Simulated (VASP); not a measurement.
# ZnS (F-43m) in VASP: single point with PBE

Aim: the single point of ZnS with PBE.

Everything below comes from runs of VASP 6.6.1. Logs are shortened: lines on timing, memory, paths and dates and some standing lists are left out, and cuts for length are marked.

## Step 1: The cell of the first run

It takes space group F-43m (No. 216, cubic). The conventional cell has a = 5.370 Å, b = 5.370 Å, c = 5.370 Å, α = 90.00°, β = 90.00°, γ = 90.00°. Zn (site symmetry -43m) has 4 S at 2.33 Å within 3.1 Å. Within 3.1 Å of S (site symmetry -43m) lie 4 Zn at 2.33 Å.

## Step 2: Single point, PBE, non-collinear spin, zero start, spin-orbit coupling

Contents of INCAR:

```
PREC = Accurate ; ENCUT = 500
EDIFF = 1E-6 ; ISMEAR = 0
SIGMA = 0.02 ; LREAL = F
LASPH = T ; NELM = 200
ALGO = Normal ; ISIF = 2
LWAVE = F ; LCHARG = F
LNONCOLLINEAR = T ; MAGMOM = 0 0 0 0 0 0
LORBIT = 11 ; LSORBIT = T
GGA_COMPAT = F ; LORBMOM = T
GGA = PE ; NBANDS = 30
```

Contents of KPOINTS:

```
Automatic mesh
0
Gamma
  10 10 10
```

Contents of POSCAR:

```
ZnS
1.0
    0.0000000000      2.6850000000      2.6850000000
    2.6850000000      0.0000000000      2.6850000000
    2.6850000000      2.6850000000      0.0000000000
Zn S
1 1
Direct
    0.0000000000      0.0000000000      0.0000000000
    0.2500000000      0.2500000000      0.2500000000
```

Potentials or basis: VASP PAW PBE potentials, release 64 (Zn, S).

Launch:

```bash
$ cat potpaw_PBE.64/Zn/POTCAR potpaw_PBE.64/S/POTCAR > POTCAR
$ mpirun -np 1 vasp_ncl > vasp.out
```

OUTCAR:

```text
PREC = Accurate
   ENCUT = 500
   EDIFF = 1E-6
   ISMEAR = 0
   LREAL = F
   LASPH = T
   NELM = 200
   ISIF = 2
   LNONCOLLINEAR = T
   LORBIT = 11
   LSORBIT = T
   GGA = PE

 ion  position               nearest neighbor table
   1  0.000  0.000  0.000-   2 2.33   2 2.33   2 2.33   2 2.33
   2  0.250  0.250  0.250-   1 2.33   1 2.33   1 2.33   1 2.33

  LATTYP: Found a face centered cubic cell.
 ALAT       =     5.3700000000

  Lattice vectors:

 A1 = (   0.0000000000,   2.6850000000,   2.6850000000)
 A2 = (   2.6850000000,   0.0000000000,   2.6850000000)
 A3 = (   2.6850000000,   2.6850000000,   0.0000000000)

Analysis of symmetry for initial positions (statically):
=====================================================================
 Subroutine PRICEL returns:
 Original cell was already a primitive cell.

 Routine SETGRP: Setting up the symmetry group for a
 face centered cubic supercell.

 Subroutine GETGRP returns: Found 24 space group operations
 (whereof 24 operations were pure point group operations)
 out of a pool of 48 trial point group operations.

The static configuration has the point symmetry T_d .

Analysis of symmetry for dynamics (positions and initial velocities):
=====================================================================
 Subroutine PRICEL returns:
 Original cell was already a primitive cell.

 Routine SETGRP: Setting up the symmetry group for a
 face centered cubic supercell.

 Subroutine GETGRP returns: Found 24 space group operations
 (whereof 24 operations were pure point group operations)
 out of a pool of 48 trial point group operations.

The dynamic configuration has the point symmetry T_d .

Analysis of structural, dynamic, and magnetic symmetry:
=====================================================================
 Subroutine PRICEL returns:
 Original cell was already a primitive cell.

 Routine SETGRP: Setting up the symmetry group for a
 face centered cubic supercell.

 Subroutine GETGRP returns: Found 24 space group operations
 (whereof 24 operations were pure point group operations)
 out of a pool of 48 trial point group operations.

The overall configuration has the point symmetry T_d .

 Subroutine INISYM returns: Found 24 space group operations
 (whereof 24 operations are pure point group operations),
 and found     1 'primitive' translations

----------------------------------------------------------------------------------------

                                     Primitive cell

  volume of cell :      38.7135

  direct lattice vectors                    reciprocal lattice vectors
     0.000000000  2.685000000  2.685000000    -0.186219739  0.186219739  0.186219739
     2.685000000  0.000000000  2.685000000     0.186219739 -0.186219739  0.186219739
     2.685000000  2.685000000  0.000000000     0.186219739  0.186219739 -0.186219739

  length of vectors
     3.797163415  3.797163415  3.797163415     0.322542050  0.322542050  0.322542050

  position of ions in fractional coordinates (direct lattice)
     0.000000000  0.000000000  0.000000000
     0.250000000  0.250000000  0.250000000

  ion indices of the primitive-cell ions
   primitive index   ion index
                 1           1
                 2           2

----------------------------------------------------------------------------------------

 KPOINTS: Automatic mesh

Automatic generation of k-mesh.
 Grid dimensions read from file:
 generate k-points for:   10   10   10

 Generating k-lattice:

  Cartesian coordinates                     Fractional coordinates (reciprocal lattice)
    -0.018621974  0.018621974  0.018621974     0.100000000  0.000000000  0.000000000
     0.018621974 -0.018621974  0.018621974     0.000000000  0.100000000  0.000000000
[... 98 lines left out ...]

 number of electron      18.0000012 magnetization      -0.0000000     -0.0000000     -0.0000000

 number of electron      18.0000012 magnetization       0.0000000      0.0000000      0.0000000

 Free energy of the ion-electron system (eV)
  ---------------------------------------------------
  ext. energy  EPLUGINS =         0.00000000
  ---------------------------------------------------
  free energy    TOTEN  =        -6.84050518 eV

  energy without entropy =       -6.84050518  energy(sigma->0) =       -6.84050518

 E-fermi :   2.4467     XC(G=0):  -9.7196

 val. band max:        2.3050877851   @ k =   0.0000   0.0000   0.0000
 cond. band min:       4.4831309111   @ k =   0.0000   0.0000   0.0000
 fundamental gap:      2.1780431259
 Fermi energy:         2.4466515601

 k-point     1 :       0.0000    0.0000    0.0000
  band No.  band energies     occupation
      1     -10.9894      1.00000
      2     -10.9894      1.00000
      3      -4.2319      1.00000
      4      -4.2319      1.00000
      5      -4.2319      1.00000
      6      -4.2319      1.00000
[... 781 lines left out ...]
     29      13.9098      0.00000
     30      13.9153      0.00000

 [... further k-points ...]

------------------------ aborting loop because EDIFF is reached ----------------------------------------

  FORCE on cell =-STRESS in cart. coord.  units (eV):
  Direction    XX          YY          ZZ          XY          YZ          ZX
  --------------------------------------------------------------------------------------
  -------------------------------------------------------------------------------------
  Total        0.7758104      0.7758104      0.7758104     -0.0000000      0.0000000      0.0000000
  in kB       32.1072631     32.1072631     32.1072631     -0.0000000      0.0000000      0.0000000
  external PRESSURE =      32.1072631 kB  Pullay stress =       0.0000000 kB

 VOLUME and BASIS-vectors are now :
 -----------------------------------------------------------------------------
  energy-cutoff  :      500.00
  volume of cell :       38.71
      direct lattice vectors                 reciprocal lattice vectors
     0.000000000  2.685000000  2.685000000    -0.186219739  0.186219739  0.186219739
     2.685000000  0.000000000  2.685000000     0.186219739 -0.186219739  0.186219739
     2.685000000  2.685000000  0.000000000     0.186219739  0.186219739 -0.186219739

 POSITION                                       TOTAL-FORCE (eV/Angst)
 -----------------------------------------------------------------------------------
      0.00000      0.00000      0.00000        -0.000000     -0.000000     -0.000000
      1.34250      1.34250      1.34250         0.000000      0.000000      0.000000
 -----------------------------------------------------------------------------------
    total drift:                                0.000001      0.000001      0.000001

  FREE ENERGIE OF THE ION-ELECTRON SYSTEM (eV)
  ---------------------------------------------------
  free  energy   TOTEN  =        -6.8405051839 eV

  energy  without entropy=       -6.8405051839  energy(sigma->0) =       -6.84050518

 orbital moment (x)

 # of ion     p       d       tot
 ----------------------------------------
  1        -0.000   0.000   0.000
  2         0.000   0.000   0.000
 ----------------------------------------
            0.000   0.000   0.000

 orbital moment (y)

 # of ion     p       d       tot
 ----------------------------------------
  1         0.000   0.000   0.000
  2        -0.000   0.000  -0.000
 ----------------------------------------
            0.000   0.000   0.000

 orbital moment (z)

 # of ion     p       d       tot
 ----------------------------------------
  1        -0.000  -0.000  -0.000
  2         0.000   0.000   0.000
 ----------------------------------------
           -0.000  -0.000  -0.000

 Spin-Orbit-Coupling matrix elements

 Ion:    1  E_soc:     -0.0084445
 l=   1
     0.0000000    -0.0004195    -0.0004195
    -0.0004195     0.0000000    -0.0004195
    -0.0004195    -0.0004195     0.0000000
 l=   2
     0.0000000    -0.0002019     0.0000000    -0.0002019    -0.0007860
    -0.0002019     0.0000000    -0.0005895    -0.0002019    -0.0001965
     0.0000000    -0.0005895     0.0000000    -0.0005895     0.0000000
    -0.0002019    -0.0002019    -0.0005895     0.0000000    -0.0001965
    -0.0007860    -0.0001965     0.0000000    -0.0001965     0.0000000
 l=   3
     0.0000000     0.0000000     0.0000000     0.0000000     0.0000000     0.0000000     0.0000000
     0.0000000     0.0000000     0.0000000     0.0000000     0.0000000     0.0000000     0.0000000
     0.0000000     0.0000000     0.0000000     0.0000000     0.0000000     0.0000000     0.0000000
     0.0000000     0.0000000     0.0000000     0.0000000     0.0000000     0.0000000     0.0000000
     0.0000000     0.0000000     0.0000000     0.0000000     0.0000000     0.0000000     0.0000000
     0.0000000     0.0000000     0.0000000     0.0000000     0.0000000     0.0000000     0.0000000
     0.0000000     0.0000000     0.0000000     0.0000000     0.0000000     0.0000000     0.0000000

 Ion:    2  E_soc:     -0.0017729
 l=   1
     0.0000000    -0.0002955    -0.0002955
    -0.0002955     0.0000000    -0.0002955
    -0.0002955    -0.0002955     0.0000000
 l=   2
     0.0000000     0.0000000     0.0000000     0.0000000     0.0000000
     0.0000000     0.0000000     0.0000000     0.0000000     0.0000000
     0.0000000     0.0000000     0.0000000     0.0000000     0.0000000
     0.0000000     0.0000000     0.0000000     0.0000000     0.0000000
     0.0000000     0.0000000     0.0000000     0.0000000     0.0000000
 l=   3
     0.0000000     0.0000000     0.0000000     0.0000000     0.0000000     0.0000000     0.0000000
     0.0000000     0.0000000     0.0000000     0.0000000     0.0000000     0.0000000     0.0000000
     0.0000000     0.0000000     0.0000000     0.0000000     0.0000000     0.0000000     0.0000000
     0.0000000     0.0000000     0.0000000     0.0000000     0.0000000     0.0000000     0.0000000
     0.0000000     0.0000000     0.0000000     0.0000000     0.0000000     0.0000000     0.0000000
     0.0000000     0.0000000     0.0000000     0.0000000     0.0000000     0.0000000     0.0000000
     0.0000000     0.0000000     0.0000000     0.0000000     0.0000000     0.0000000     0.0000000

 total charge

# of ion       s       p       d       tot
------------------------------------------
    1        0.525   0.493   9.802  10.819
    2        1.314   2.447   0.000   3.761
--------------------------------------------------
tot          1.839   2.940   9.802  14.581

 magnetization (x)

# of ion       s       p       d       tot
------------------------------------------
    1        0.000   0.000  -0.000   0.000
    2       -0.000   0.000   0.000   0.000
--------------------------------------------------
tot          0.000   0.000  -0.000   0.000

 magnetization (y)

# of ion       s       p       d       tot
------------------------------------------
    1        0.000   0.000   0.000   0.000
    2       -0.000  -0.000   0.000  -0.000
--------------------------------------------------
tot         -0.000  -0.000   0.000  -0.000

 magnetization (z)

# of ion       s       p       d       tot
------------------------------------------
    1        0.000   0.000  -0.000   0.000
    2       -0.000  -0.000   0.000  -0.000
--------------------------------------------------
tot          0.000  -0.000  -0.000  -0.000
```

Run time: 2 min. Hardware: 1 thread of Intel Xeon (Emerald Rapids), shared host; peak memory 0.31 GiB.

What came out:

```yaml
Free_energy: -6.8405 eV
Pressure: 3.2 GPa
Net_moment: 0.00 μB per cell
Valence_electrons_inside_the_program's_atomic_spheres: Zn 10.82; S 3.76
```

Moments on the atoms (μB; x, y, z):
```
Zn  0.00 0.00 0.00
S   0.00 0.00 0.00
```

Caveat: the cell stands under pressure.
